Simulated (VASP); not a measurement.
A run of VASP 6.6.1 is set up as follows.

Contents of INCAR:

```
  PREC = Accurate
  ENCUT = 520
  EDIFF = 1E-6
  ISMEAR = -1
  SIGMA = 0.1
  LREAL = F
  LASPH = T
  NELM = 60
  ALGO = Normal
  ISIF = 2
  LWAVE = F
  LCHARG = F
  GGA = RE
  NBANDS = 10
```

The input KPOINTS:

```
Automatic mesh
0
Gamma
  22 22 22
```

File POSCAR:

```
Fe
1.0
    2.2827131053      0.0000000000      0.0000000000
    0.0000000000      2.2827131053      0.0000000000
    0.0000000000      0.0000000000      2.2827131053
Fe
1
Direct
    0.0000000000      0.0000000000      0.0000000000
```

Potentials or basis: VASP PAW PBE potentials, release 64 (Fe).

Run with:

```sh
$ cat potpaw_PBE.64/Fe/POTCAR > POTCAR
$ mpirun -np 1 vasp_std > vasp.out
```

Problem. Predict the pressure.

Solution. -0.8 GPa.

Problem. Predict the band gap on the k mesh.

Solution. Zero (band 4 reaches 7.75 eV, above the bottom of band 5 at 5.07 eV).

Caveat: the PAW data sets were made with another functional, which shifts forces and pressure a little; the run has no spin polarisation. Spin polarisation is off, so any magnetic state and its effect on volume and gap are missing.

Timing: the revPBE single point behind this took 19 s (wall time) on one MPI rank of Intel Xeon Platinum 8488C (Sapphire Rapids). The host was shared, so the time is rough.
